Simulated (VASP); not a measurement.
# B16As15 (a cell with a defect) in VASP: single point with PBE

Aim: the single point of B16As15 (a cell with a defect) with PBE.

All numbers are computed with VASP 6.6.1; they aren't measurements. Logs are shortened: lines on timing, memory, paths and dates and some standing lists are left out, and cuts for length are marked.

### Step 1. The cell of the first run

The cell holds a defect, 31 atoms: a = 8.330 Å, b = 8.330 Å, c = 8.330 Å, α = 109.47°, β = 109.47°, γ = 109.47°.

### Step 2. Single point, PBE

INCAR

```
SYSTEM = B16As15
ALGO = Normal ; EDIFF = 1E-6
ENCUT = 420 ; GGA = PE
GGA_COMPAT = .False. ; ISIF = 2
ISMEAR = -1 ; LASPH = .True.
LCHARG = .True. ; LELF = .True.
LREAL = Auto ; LVHAR = .True.
LWAVE = .False. ; NBANDS = 82
NELECT = 120.0 ; NELM = 120
PREC = Accurate ; SIGMA = 0.01
```

KPOINTS

```
Automatic mesh
0
Gamma
  1 1 1
  0.25 0.25 0.25
```

POSCAR

```
B16As15
1.0
   -4.8093418000      4.8093418000     -4.8093418000
    4.8093418000      4.8093418000      4.8093418000
    4.8093418000     -4.8093418000     -4.8093418000
B As
16 15
Direct
   -0.0104128594     -0.0169306952      0.7383674623
   -0.0024235125      0.2474689988      0.5008526323
   -0.0002189489      0.4966461315      0.2540062759
    0.0398070064      0.7692549529      0.0396408714
    0.2532344447      0.0007548850      0.5072743010
    0.2921973647      0.2898371665      0.2922056819
    0.2539633386      0.4965968524     -0.0002620941
    0.2400309747      0.7505162141      0.7506759033
    0.5073027873      0.0008207984      0.2532342368
    0.5008021056      0.2474659838     -0.0023050971
    0.4667289399      0.5051282693      0.7488790878
    0.4961876488      0.7482124685      0.4961074923
    0.7383600808     -0.0168569845     -0.0105174475
    0.7537901548      0.2070221958      0.7538091803
    0.7491198692      0.5054605393      0.4674367291
    0.7506992953      0.7504912627      0.2397813564
   -0.0856855298     -0.1172343376     -0.0858038412
    0.0040921400      0.2459998788      0.7523906910
   -0.0018084595      0.4983701720      0.5064799096
    0.0021130750      0.7471854049      0.2572970588
    0.2463066776     -0.0011824903      0.7529281866
    0.2497561101      0.2457869599      0.5014576007
    0.2455910911      0.4960844122      0.2455949378
    0.2574715110      0.7472046383      0.0020549590
    0.4986104336      0.0011332112      0.4985925517
    0.5016748862      0.2460399051      0.2500701863
    0.5063849901      0.4982773318     -0.0018664716
    0.4824894126      0.7499050078      0.7408211244
    0.7529305777     -0.0011337310      0.2462582302
    0.7523621008      0.2461690288      0.0041193787
    0.7409241531      0.7499959766      0.4823733884
```

Potentials or basis: VASP PAW PBE potentials, release 64 (B, As).

Run with:

```console
$ cat potpaw_PBE.64/B/POTCAR potpaw_PBE.64/As/POTCAR > POTCAR
$ mpirun -np 1 vasp_std > vasp.out
```

OUTCAR:

```text
SYSTEM = B16As15
   EDIFF = 1E-6
   ENCUT = 420
   GGA = PE
   ISIF = 2
   ISMEAR = -1
   LASPH = .True.
   LREAL = Auto
   NELECT = 120.0
   NELM = 120
   PREC = Accurate

 ion  position               nearest neighbor table
   1  0.990  0.983  0.738-  31 2.05  21 2.06  17 2.08  18 2.11
   2  0.998  0.247  0.501-  19 2.07  29 2.08  18 2.08  22 2.10
   3  1.000  0.497  0.254-  20 2.07  23 2.07  30 2.08  19 2.10
   4  0.040  0.769  0.040-  17 1.92  24 2.00  20 2.00
   5  0.253  0.001  0.507-  22 2.07  25 2.07  21 2.07  20 2.10
   6  0.292  0.290  0.292-  23 2.01  26 2.01  22 2.01
   7  0.254  0.497  1.000-  24 2.07  23 2.07  18 2.08  27 2.10
   8  0.240  0.751  0.751-  21 2.05  28 2.05  19 2.05  24 2.06
   9  0.507  0.001  0.253-  26 2.07  25 2.07  29 2.07  24 2.10
  10  0.501  0.247  0.998-  27 2.07  21 2.08  30 2.08  26 2.10
  11  0.467  0.505  0.749-  27 2.01  28 2.02  22 2.03
  12  0.496  0.748  0.496-  28 2.07  31 2.08  23 2.09  25 2.09
  13  0.738  0.983  0.989-  28 2.05  29 2.06  17 2.08  30 2.11
  14  0.754  0.207  0.754-  30 2.00  18 2.01  25 2.03
  15  0.749  0.505  0.467-  19 2.01  31 2.02  26 2.03
  16  0.751  0.750  0.240-  29 2.05  31 2.05  27 2.05  20 2.06
  17  0.914  0.883  0.914-   4 1.92   1 2.08  13 2.08
  18  0.004  0.246  0.752-  14 2.01   7 2.08   2 2.08   1 2.11
  19  0.998  0.498  0.506-  15 2.01   8 2.05   2 2.07   3 2.10
  20  0.002  0.747  0.257-   4 2.00  16 2.06   3 2.07   5 2.10
  21  0.246  0.999  0.753-   8 2.05   1 2.06   5 2.07  10 2.08
  22  0.250  0.246  0.501-   6 2.01  11 2.03   5 2.07   2 2.10
  23  0.246  0.496  0.246-   6 2.01   3 2.07   7 2.07  12 2.09
  24  0.257  0.747  0.002-   4 2.00   8 2.06   7 2.07   9 2.10
  25  0.499  0.001  0.499-  14 2.03   5 2.07   9 2.07  12 2.09
  26  0.502  0.246  0.250-   6 2.01  15 2.03   9 2.07  10 2.10
  27  0.506  0.498  0.998-  11 2.01  16 2.05  10 2.07   7 2.10
  28  0.482  0.750  0.741-  11 2.02   8 2.05  13 2.05  12 2.07
  29  0.753  0.999  0.246-  16 2.05  13 2.06   9 2.07   2 2.08
  30  0.752  0.246  0.004-  14 2.00   3 2.08  10 2.08  13 2.11
  31  0.741  0.750  0.482-  15 2.02  16 2.05   1 2.05  12 2.08

  LATTYP: Found a body centered cubic cell.
 ALAT       =     9.6186836000

  Lattice vectors:

 A1 = (  -4.8093418000,   4.8093418000,  -4.8093418000)
 A2 = (   4.8093418000,   4.8093418000,   4.8093418000)
 A3 = (   4.8093418000,  -4.8093418000,  -4.8093418000)

Analysis of symmetry for initial positions (statically):
=====================================================================
 Subroutine PRICEL returns:
 Original cell was already a primitive cell.

 Routine SETGRP: Setting up the symmetry group for a
 body centered cubic supercell.

 Subroutine GETGRP returns: Found  1 space group operations
 (whereof  1 operations were pure point group operations)
 out of a pool of 48 trial point group operations.

The static configuration has the point symmetry C_1 .

Analysis of symmetry for dynamics (positions and initial velocities):
=====================================================================
 Subroutine PRICEL returns:
 Original cell was already a primitive cell.

 Routine SETGRP: Setting up the symmetry group for a
 body centered cubic supercell.

 Subroutine GETGRP returns: Found  1 space group operations
 (whereof  1 operations were pure point group operations)
 out of a pool of 48 trial point group operations.

The dynamic configuration has the point symmetry C_1 .

 Subroutine INISYM returns: Found  1 space group operations
 (whereof  1 operations are pure point group operations),
 and found     1 'primitive' translations

----------------------------------------------------------------------------------------

                                     Primitive cell

  volume of cell :     444.9559

  direct lattice vectors                    reciprocal lattice vectors
    -4.809341800  4.809341800 -4.809341800     0.000000000  0.103964330 -0.103964330
     4.809341800  4.809341800  4.809341800     0.103964330  0.103964330  0.000000000
     4.809341800 -4.809341800 -4.809341800     0.103964330  0.000000000 -0.103964330

  length of vectors
     8.330024349  8.330024349  8.330024349     0.147027766  0.147027766  0.147027766

  position of ions in fractional coordinates (direct lattice)
     0.989587141  0.983069305  0.738367462
     0.997576487  0.247468999  0.500852632
     0.999781051  0.496646132  0.254006276
     0.039807006  0.769254953  0.039640871
     0.253234445  0.000754885  0.507274301
     0.292197365  0.289837166  0.292205682
[... 23 lines left out ...]
     0.752362101  0.246169029  0.004119379
     0.740924153  0.749995977  0.482373388

  ion indices of the primitive-cell ions
   primitive index   ion index
                 1           1
                 2           2
                 3           3
                 4           4
                 5           5
                 6           6
[... 23 lines left out ...]
                30          30
                31          31

----------------------------------------------------------------------------------------

 KPOINTS: Automatic mesh

Automatic generation of k-mesh.
 Grid dimensions read from file:
 generate k-points for:    1    1    1

 Generating k-lattice:

  Cartesian coordinates                     Fractional coordinates (reciprocal lattice)
     0.000000000  0.103964330 -0.103964330     1.000000000  0.000000000  0.000000000
     0.103964330  0.103964330  0.000000000     0.000000000  1.000000000  0.000000000
     0.103964330  0.000000000 -0.103964330     0.000000000  0.000000000  1.000000000

  Length of vectors
     0.147027766  0.147027766  0.147027766

  Shift w.r.t. Gamma in fractional coordinates (k-lattice)
     0.250000000  0.250000000  0.250000000

 Subroutine IBZKPT returns following result:
 ===========================================

 Found      1 irreducible k-points:

 Following reciprocal coordinates:
            Coordinates               Weight
  0.250000  0.250000  0.250000      2.000000
   k-points           NKPTS =      1   k-points in BZ     NKDIM =      1   number of bands    NBANDS=     82
   number of dos      NEDOS =    301   number of ions     NIONS =     31
   total plane-waves  NPLWV = 175616
   dimension x,y,z NGX =    56 NGY =   56 NGZ =   56
   dimension x,y,z NGXF=   112 NGYF=  112 NGZF=  112
   ions per type =              16  15
   NGX,Y,Z   is equivalent  to a cutoff of  11.18, 11.18, 11.18 a.u.
   NGXF,Y,Z  is equivalent  to a cutoff of  22.35, 22.35, 22.35 a.u.
 SYSTEM =  B16As15
   PREC   = accura    normal or accurate (medium, high low for compatibility)
   ISTART =      0    job   : 0-new  1-cont  2-samecut
   ICHARG =      2    charge: 1-file 2-atom 10-const
   ISPIN  =      1    spin polarized calculation?
   LNONCOLLINEAR =      F non collinear calculations
   LSORBIT =      F    spin-orbit coupling
   LASPH  =      T    aspherical Exc in radial PAW
   ENCUT  =  420.0 eV  30.87 Ry    5.56 a.u.  13.92 13.92 13.92*2*pi/ulx,y,z
   NELM   =    120;   NELMIN=  2; NELMDL= -5     # of ELM steps
   EDIFF  = 0.1E-05   stopping-criterion for ELM
   LREAL  =      T    real-space projection
   EDIFFG = 0.1E-04   stopping-criterion for IOM
   NSW    =      0    number of steps for IOM
   IBRION =     -1    ionic relax: 0-MD 1-quasi-New 2-CG
   NFREE  =      0    steps in history (QN), initial steepest desc. (CG)
   ISIF   =      2    stress and relaxation
   ISYM   =      2    0-nonsym 1-usesym 2-fastsym
   POTIM  = 0.5000    time-step for ionic-motion
   TEBEG  =    0.0;   TEEND  =   0.0 temperature during run
   PSTRESS=    0.0 pullay stress
   NELECT =     120.0000    total number of electrons
   NUPDOWN=      -1.0000    fix difference up-down
   EMIN   =  10.00;   EMAX   =-10.00  energy-range for DOS
   EFERMI =   0.00;   METHOD = LEGACY
   ISMEAR =    -1;   SIGMA  =   0.01  broadening in eV -4-tet -1-fermi 0-gaus
   EFERMI_NEDOS =   21; number of points for ismear=-14 and -15
   IALGO  =     38    algorithm
   IMIX   =      4    mixing-type and parameters
     AMIX     =   0.40;   BMIX     =  1.00
     AMIX_MAG =   1.60;   BMIX_MAG =  1.00
  volume/ion in A,a.u.               =      14.35        96.86
  Fermi-wavevector in a.u.,A,eV,Ry     =   1.057701  1.998765 15.221267  1.118732
  Thomas-Fermi vector in A             =   2.192984
   LORBIT       =      0    0 simple, 1 ext, 2 COOP (PROOUT), +10 PAW based schemes
   GGA     = PE    functional components
   LHFCALC =     F    Hartree Fock is set to
   AEXX    =    0.0000 exact exchange contribution
   IVDW    =     0    specifies the selected vdW correction
   LEPSILON=     F    determine dielectric tensor
   LRPA    =     F    only Hartree local field effects (RPA)
 non-spin polarized calculation
  energy-cutoff  :      420.00
  volume of cell :      444.96
 maximum number of plane-waves:      8676
 NGX is ok and might be reduce to    56
   NGX = 27   NGY = 27   NGZ = 27

 number of electron     119.9999998 magnetization

 Free energy of the ion-electron system (eV)
  ---------------------------------------------------
  ext. energy  EPLUGINS =         0.00000000
  ---------------------------------------------------
  free energy    TOTEN  =      -185.20243646 eV

  energy without entropy =     -185.20243646  energy(sigma->0) =     -185.20243646

 E-fermi :   4.7252     XC(G=0): -10.1342

 val. band max:        4.4786273555   @ k =   0.2500   0.2500   0.2500
 cond. band min:       5.1538805251   @ k =   0.2500   0.2500   0.2500
 fundamental gap:      0.6752531696
 Fermi energy:         4.7251987484

 k-point     1 :       0.2500    0.2500    0.2500
  band No.  band energies     occupation
      1      -8.9085      2.00000
      2      -8.8410      2.00000
      3      -8.6918      2.00000
      4      -8.4629      2.00000
      5      -6.9348      2.00000
      6      -6.7944      2.00000
[... 64 lines left out ...]
     71       8.0575      0.00000
     72       8.1586      0.00000
 [bands above 72 left out]

------------------------ aborting loop because EDIFF is reached ----------------------------------------

  FORCE on cell =-STRESS in cart. coord.  units (eV):
  Direction    XX          YY          ZZ          XY          YZ          ZX
  --------------------------------------------------------------------------------------
  -------------------------------------------------------------------------------------
  Total      -21.8544005    -21.8070842    -15.9932381     -0.3402928     -0.2160335     -0.1638668
  in kB      -78.6923579    -78.5219834    -57.5877438     -1.2253114     -0.7778840     -0.5900443
  external PRESSURE =     -71.6006950 kB  Pullay stress =       0.0000000 kB

 VOLUME and BASIS-vectors are now :
 -----------------------------------------------------------------------------
  energy-cutoff  :      420.00
  volume of cell :      444.96
      direct lattice vectors                 reciprocal lattice vectors
    -4.809341800  4.809341800 -4.809341800     0.000000000  0.103964330 -0.103964330
     4.809341800  4.809341800  4.809341800     0.103964330  0.103964330  0.000000000
     4.809341800 -4.809341800 -4.809341800     0.103964330  0.000000000 -0.103964330

 POSITION                                       TOTAL-FORCE (eV/Angst)
 -----------------------------------------------------------------------------------
      3.51972      5.93612     -3.58241         0.065050      0.021548     -0.088918
     -1.19875      3.57908     -6.01629        -0.013998     -0.050396      0.001292
     -1.19814      5.97523     -3.64135        -0.024225      0.001844      0.021528
      3.69881      3.70041      3.31752         0.077307      0.070628      0.079825
      1.22539     -1.21813     -3.65392        -0.070432     -0.021228      0.007343
      1.39397      1.39389     -1.41667        -0.073646     -0.074355      0.071379
[... 23 lines left out ...]
     -2.41464      4.78247     -2.45427         0.000625     -0.032607      0.002472
      2.36353      4.85045     -2.27627         0.030309     -0.062872     -0.094825
 -----------------------------------------------------------------------------------
    total drift:                                0.010810      0.007043      0.042149

  FREE ENERGIE OF THE ION-ELECTRON SYSTEM (eV)
  ---------------------------------------------------
  free  energy   TOTEN  =      -185.2024364637 eV

  energy  without entropy=     -185.2024364637  energy(sigma->0) =     -185.20243646
```

Run time: 98 s. Hardware: 1 thread of Intel Xeon 8481C, shared host; peak memory 0.39 GiB.

Results:

| Quantity | Value |
| --- | --- |
| Free energy | -185.2024 eV |
| Largest force | 1.283 eV/Å |

Forces on the atoms (eV/Å):
```
B    0.065  0.022 -0.089
B   -0.014 -0.050  0.001
B   -0.024  0.002  0.022
B    0.077  0.071  0.080
B   -0.070 -0.021  0.007
B   -0.074 -0.074  0.071
B    0.003 -0.025  0.019
B   -0.036  0.004 -0.025
B   -0.021 -0.071  0.004
B   -0.052 -0.009  0.001
B    0.021 -0.286  0.103
B   -0.026 -0.025 -0.046
B    0.014  0.066 -0.100
B    0.023  0.023  0.043
B   -0.300  0.024  0.113
B    0.010 -0.040 -0.030
As   0.904  0.895 -0.166
As  -0.028  0.008  0.007
As  -0.093  0.012 -0.022
As  -0.032 -0.036  0.020
As  -0.080  0.037  0.014
As  -0.078 -0.112  0.058
As  -0.014 -0.013  0.017
As  -0.035 -0.035  0.019
As  -0.047 -0.048  0.012
As  -0.113 -0.080  0.057
As   0.013 -0.093 -0.022
As  -0.060  0.030 -0.091
As   0.033 -0.081  0.017
As   0.001 -0.033  0.002
As   0.030 -0.063 -0.095
```

Levels at points of the mesh, in eV from the Fermi level:
```tsv
k point	band 57	band 58	band 59	band 60	band 61	band 62	band 63	band 64
(0.25, 0.25, 0.25)	-0.68	-0.46	-0.32	-0.25	0.43	1.54	1.55	1.74
```

Caveat: the k points lie up to 0.92 Å⁻¹ apart, too coarse for converged energies, forces and pressures; the cell carries a net charge on a neutralising background, which shifts energy and pressure; the cell is charged against a uniform background, so pressure and absolute levels hang on convention.
